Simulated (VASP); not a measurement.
# Tl2Zn (I-4m2) in VASP: single point with PBE

Aim: the single point of Tl2Zn with PBE.

All numbers are computed with VASP 6.6.1; they aren't measurements. Logs are shortened: lines on timing, memory, paths and dates and some standing lists are left out, and cuts for length are marked.

## 1. The cell of the first run

It takes space group I-4m2 (No. 119, tetragonal). Conventional cell: a = 5.109 Å, b = 5.109 Å, c = 7.209 Å, α = 90.00°, β = 90.00°, γ = 90.00°. Within 4.1 Å of Zn (site symmetry -4m2) lie 10 Tl at 3.13 to 3.61 Å. Tl (site symmetry -4m2) has 4 Zn at 3.13 Å and 4 Tl at 3.13 Å within 4.1 Å. Tl (site symmetry -4m2) has 4 Tl at 3.13 Å and 6 Zn at 3.60 to 3.61 Å within 4.1 Å.

The cell was generated, and may not be a known phase.

## 2. Single point, PBE

INCAR

```
PREC     = Accurate       # precision mode
ENCUT    = 500            # plane-wave cutoff, eV
EDIFF    = 1E-6           # SCF threshold, eV
ISMEAR   = 0              # smearing method
SIGMA    = 0.2            # smearing width, eV
LREAL    = False          # projectors in reciprocal space
LASPH    = True           # aspherical terms in the spheres
NELM     = 120            # most SCF steps
ALGO     = Normal         # electronic algorithm
ISIF     = 2              # what is computed and relaxed
LWAVE    = False          # write WAVECAR
LCHARG   = False          # write CHGCAR
GGA      = PE             # functional
NBANDS   = 26             # bands
GGA_COMPAT= False
```

KPOINTS

```
regular mesh
0
Gamma
  5 5 5
```

POSCAR

```
Tl2Zn
1.0
   -2.5545628600      2.5545628600      3.6043434400
    2.5545628600     -2.5545628600      3.6043434400
    2.5545628600      2.5545628600     -3.6043434400
Zn Tl
1 2
Direct
    0.7500000000      0.2500000000      0.5000000000
    0.0000000000      0.0000000000      0.0000000000
    0.2500000000      0.7500000000      0.5000000000
```

Potentials or basis: VASP PAW PBE potentials, release 64 (Zn, Tl_d).

Started as:

```bash
$ cat potpaw_PBE.64/Zn/POTCAR potpaw_PBE.64/Tl_d/POTCAR > POTCAR
$ mpirun -np 1 vasp_std > vasp.out
```

OUTCAR:

```text
PREC = Accurate
   ENCUT = 500
   EDIFF = 1E-6
   ISMEAR = 0
   LREAL = False
   LASPH = True
   NELM = 120
   ISIF = 2
   GGA = PE

 ion  position               nearest neighbor table
   1  0.750  0.250  0.500-   2 3.13   2 3.13   2 3.13   2 3.13
   2  0.000  0.000  0.000-   1 3.13   3 3.13   1 3.13   3 3.13   1 3.13   3 3.13   1 3.13   3 3.13

   3  0.250  0.750  0.500-   2 3.13   2 3.13   2 3.13   2 3.13

  LATTYP: Found a body centered tetragonal cell.
 ALAT       =     5.1091257200
 C/A-ratio  =     1.4109433345

  Lattice vectors:

 A1 = (  -2.5545628600,   2.5545628600,   3.6043434400)
 A2 = (   2.5545628600,  -2.5545628600,   3.6043434400)
 A3 = (   2.5545628600,   2.5545628600,  -3.6043434400)

Analysis of symmetry for initial positions (statically):
=====================================================================
 Subroutine PRICEL returns:
 Original cell was already a primitive cell.

 Routine SETGRP: Setting up the symmetry group for a
 body centered tetragonal supercell.

 Subroutine GETGRP returns: Found  8 space group operations
 (whereof  8 operations were pure point group operations)
 out of a pool of 16 trial point group operations.

The static configuration has the point symmetry D_2d.

Analysis of symmetry for dynamics (positions and initial velocities):
=====================================================================
 Subroutine PRICEL returns:
 Original cell was already a primitive cell.

 Routine SETGRP: Setting up the symmetry group for a
 body centered tetragonal supercell.

 Subroutine GETGRP returns: Found  8 space group operations
 (whereof  8 operations were pure point group operations)
 out of a pool of 16 trial point group operations.

The dynamic configuration has the point symmetry D_2d.

 Subroutine INISYM returns: Found  8 space group operations
 (whereof  8 operations are pure point group operations),
 and found     1 'primitive' translations

----------------------------------------------------------------------------------------

                                     Primitive cell

  volume of cell :      94.0848

  direct lattice vectors                    reciprocal lattice vectors
    -2.554562860  2.554562860  3.604343440     0.000000000  0.195728204  0.138721520
     2.554562860 -2.554562860  3.604343440     0.195728204  0.000000000  0.138721520
     2.554562860  2.554562860 -3.604343440     0.195728204  0.195728204  0.000000000

  length of vectors
     5.103221967  5.103221967  5.103221967     0.239902459  0.239902459  0.276801480

  position of ions in fractional coordinates (direct lattice)
     0.750000000  0.250000000  0.500000000
     0.000000000  0.000000000  0.000000000
     0.250000000  0.750000000  0.500000000

  ion indices of the primitive-cell ions
   primitive index   ion index
                 1           1
                 2           2
                 3           3

----------------------------------------------------------------------------------------

 KPOINTS: regular mesh

Automatic generation of k-mesh.
 Grid dimensions read from file:
 generate k-points for:    5    5    5

 Generating k-lattice:

  Cartesian coordinates                     Fractional coordinates (reciprocal lattice)
     0.000000000  0.039145641  0.027744304     0.200000000  0.000000000  0.000000000
     0.039145641  0.000000000  0.027744304     0.000000000  0.200000000  0.000000000
     0.039145641  0.039145641  0.000000000     0.000000000  0.000000000  0.200000000

  Length of vectors
     0.047980492  0.047980492  0.055360296

  Shift w.r.t. Gamma in fractional coordinates (k-lattice)
     0.000000000  0.000000000  0.000000000

 Subroutine IBZKPT returns following result:
 ===========================================

 Found     18 irreducible k-points:

 Following reciprocal coordinates:
            Coordinates               Weight
  0.000000  0.000000  0.000000      1.000000
  0.200000 -0.000000  0.000000      8.000000
  0.400000 -0.000000  0.000000      8.000000
  0.200000  0.200000  0.000000      8.000000
  0.400000  0.200000  0.000000     16.000000
 -0.400000  0.200000 -0.000000     16.000000
[... 10 lines left out ...]
 -0.400000  0.400000  0.400000      4.000000
 -0.400000 -0.400000  0.400000      2.000000
   k-points           NKPTS =     18   k-points in BZ     NKDIM =     18   number of bands    NBANDS=     26
   number of dos      NEDOS =    301   number of ions     NIONS =      3
   total plane-waves  NPLWV =  64000
   dimension x,y,z NGX =    40 NGY =   40 NGZ =   40
   dimension x,y,z NGXF=    80 NGYF=   80 NGZF=   80
   ions per type =               1   2
   NGX,Y,Z   is equivalent  to a cutoff of  13.03, 13.03, 13.03 a.u.
   NGXF,Y,Z  is equivalent  to a cutoff of  26.06, 26.06, 26.06 a.u.
 SYSTEM =  unknown system
   PREC   = accura    normal or accurate (medium, high low for compatibility)
   ISTART =      0    job   : 0-new  1-cont  2-samecut
   ICHARG =      2    charge: 1-file 2-atom 10-const
   ISPIN  =      1    spin polarized calculation?
   LNONCOLLINEAR =      F non collinear calculations
   LSORBIT =      F    spin-orbit coupling
   LASPH  =      T    aspherical Exc in radial PAW
   ENCUT  =  500.0 eV  36.75 Ry    6.06 a.u.   9.30  9.30  9.30*2*pi/ulx,y,z
   NELM   =    120;   NELMIN=  2; NELMDL= -5     # of ELM steps
   EDIFF  = 0.1E-05   stopping-criterion for ELM
   LREAL  =      F    real-space projection
   EDIFFG = 0.1E-04   stopping-criterion for IOM
   NSW    =      0    number of steps for IOM
   IBRION =     -1    ionic relax: 0-MD 1-quasi-New 2-CG
   NFREE  =      0    steps in history (QN), initial steepest desc. (CG)
   ISIF   =      2    stress and relaxation
   ISYM   =      2    0-nonsym 1-usesym 2-fastsym
   POTIM  = 0.5000    time-step for ionic-motion
   TEBEG  =    0.0;   TEEND  =   0.0 temperature during run
   PSTRESS=    0.0 pullay stress
   NELECT =      38.0000    total number of electrons
   NUPDOWN=      -1.0000    fix difference up-down
   EMIN   =  10.00;   EMAX   =-10.00  energy-range for DOS
   EFERMI =   0.00;   METHOD = LEGACY
   ISMEAR =     0;   SIGMA  =   0.20  broadening in eV -4-tet -1-fermi 0-gaus
   EFERMI_NEDOS =   21; number of points for ismear=-14 and -15
   IALGO  =     38    algorithm
   IMIX   =      4    mixing-type and parameters
     AMIX     =   0.40;   BMIX     =  1.00
     AMIX_MAG =   1.60;   BMIX_MAG =  1.00
  volume/ion in A,a.u.               =      31.36       211.64
  Fermi-wavevector in a.u.,A,eV,Ry     =   1.210123  2.286801 19.924346  1.464398
  Thomas-Fermi vector in A             =   2.345680
   LORBIT       =      0    0 simple, 1 ext, 2 COOP (PROOUT), +10 PAW based schemes
   GGA     = PE    functional components
   LHFCALC =     F    Hartree Fock is set to
   AEXX    =    0.0000 exact exchange contribution
   IVDW    =     0    specifies the selected vdW correction
   LEPSILON=     F    determine dielectric tensor
   LRPA    =     F    only Hartree local field effects (RPA)
 non-spin polarized calculation
 Gauss-broadening in eV      SIGMA  =   0.20
  energy-cutoff  :      500.00
  volume of cell :       94.08
 maximum number of plane-waves:      2421
 NGX is ok and might be reduce to    40

 number of electron      38.0000018 magnetization

 Free energy of the ion-electron system (eV)
  ---------------------------------------------------
  ext. energy  EPLUGINS =         0.00000000
  ---------------------------------------------------
  free energy    TOTEN  =        -4.75152533 eV

  energy without entropy =       -4.71919729  energy(sigma->0) =       -4.73536131

 E-fermi :   3.6751     XC(G=0):  -9.0537

 val. band max:        3.5456210825   @ k =   0.0000   0.0000   0.0000
 cond. band min:       3.7669415370   @ k =  -0.2000  -0.4000   0.2000
 fundamental gap:      0.2213204545
 Fermi energy:         3.6751332794

 k-point     1 :       0.0000    0.0000    0.0000
  band No.  band energies     occupation
      1      -8.1535      2.00000
      2      -8.1517      2.00000
      3      -8.1517      2.00000
      4      -8.0983      2.00000
      5      -8.0971      2.00000
      6      -7.6511      2.00000
[... 18 lines left out ...]
     25       8.9947      0.00000
     26       8.9956      0.00000

 k-point     2 :       0.2000   -0.0000    0.0000
  band No.  band energies     occupation
      1      -8.1875      2.00000
      2      -8.1864      2.00000
      3      -8.1504      2.00000
      4      -8.0448      2.00000
      5      -8.0440      2.00000
      6      -7.6805      2.00000
[... 18 lines left out ...]
     25       8.9464      0.00000
     26       8.9483      0.00000

 k-point     3 :       0.4000   -0.0000    0.0000
  band No.  band energies     occupation
      1      -8.2021      2.00000
      2      -8.2004      2.00000
      3      -8.1456      2.00000
      4      -8.0115      2.00000
      5      -8.0108      2.00000
      6      -7.7310      2.00000
[... 18 lines left out ...]
     25      10.2590      0.00000
     26      10.2764      0.00000

 k-point     4 :       0.2000    0.2000    0.0000
  band No.  band energies     occupation
      1      -8.2204      2.00000
      2      -8.2146      2.00000
      3      -8.1169      2.00000
      4      -8.0285      2.00000
      5      -7.9658      2.00000
      6      -7.7496      2.00000
[... 18 lines left out ...]
     25       8.7998      0.00000
     26      10.3428      0.00000
[... 322 lines left out ...]
      1      -8.1959      2.00000
      2      -8.1764      2.00000
      3      -8.1764      2.00000
      4      -8.0465      2.00000
      5      -7.9830      2.00000
      6      -7.7996      2.00000
[... 18 lines left out ...]
     25       7.8296      0.00000
     26      10.0673      0.00000

 k-point    17 :      -0.4000    0.4000    0.4000
  band No.  band energies     occupation
      1      -8.2590      2.00000
      2      -8.2196      2.00000
      3      -8.0922      2.00000
      4      -7.9989      2.00000
      5      -7.8632      2.00000
      6      -7.8112      2.00000
[... 18 lines left out ...]
     25      10.7822      0.00000
     26      11.1556      0.00000

 k-point    18 :      -0.4000   -0.4000    0.4000
  band No.  band energies     occupation
      1      -8.2104      2.00000
      2      -8.2104      2.00000
      3      -8.1641      2.00000
      4      -8.0153      2.00000
      5      -7.9145      2.00000
      6      -7.8049      2.00000
[... 18 lines left out ...]
     25      10.6331      0.00000
     26      11.9375      0.00000

------------------------ aborting loop because EDIFF is reached ----------------------------------------

  FORCE on cell =-STRESS in cart. coord.  units (eV):
  Direction    XX          YY          ZZ          XY          YZ          ZX
  --------------------------------------------------------------------------------------
  -------------------------------------------------------------------------------------
  Total       -0.2009839     -0.2009839     -0.1973062      0.0000000      0.0000000      0.0000000
  in kB       -3.4225718     -3.4225718     -3.3599439      0.0000000      0.0000000      0.0000000
  external PRESSURE =      -3.4016958 kB  Pullay stress =       0.0000000 kB

 VOLUME and BASIS-vectors are now :
 -----------------------------------------------------------------------------
  energy-cutoff  :      500.00
  volume of cell :       94.08
      direct lattice vectors                 reciprocal lattice vectors
    -2.554562860  2.554562860  3.604343440     0.000000000  0.195728204  0.138721520
     2.554562860 -2.554562860  3.604343440     0.195728204  0.000000000  0.138721520
     2.554562860  2.554562860 -3.604343440     0.195728204  0.195728204  0.000000000

 POSITION                                       TOTAL-FORCE (eV/Angst)
 -----------------------------------------------------------------------------------
      0.00000      2.55456      1.80217         0.000000      0.000000     -0.000000
      0.00000      0.00000      0.00000        -0.000000     -0.000000      0.000000
      2.55456      0.00000      1.80217        -0.000000      0.000000     -0.000000
 -----------------------------------------------------------------------------------
    total drift:                                0.000000     -0.000000     -0.000000

  FREE ENERGIE OF THE ION-ELECTRON SYSTEM (eV)
  ---------------------------------------------------
  free  energy   TOTEN  =        -4.7515253336 eV

  energy  without entropy=       -4.7191972920  energy(sigma->0) =       -4.73536131
```

Wall time 35 s (1 thread of Intel Xeon Platinum 8375C at 2.90GHz (Ice Lake), shared host); peak memory 0.25 GiB.

Results:

| Property | Result |
| --- | --- |
| Free energy | -4.7515 eV |
| Pressure | -0.3 GPa |
| Band gap on the k mesh | zero (bands 19 and 20 overlap by 2.94 eV) |

Caveat: spin-orbit coupling is left out, which moves the levels of the heavy elements.

The gap in the log of VASP goes by the Fermi energy; the results here count the filled bands.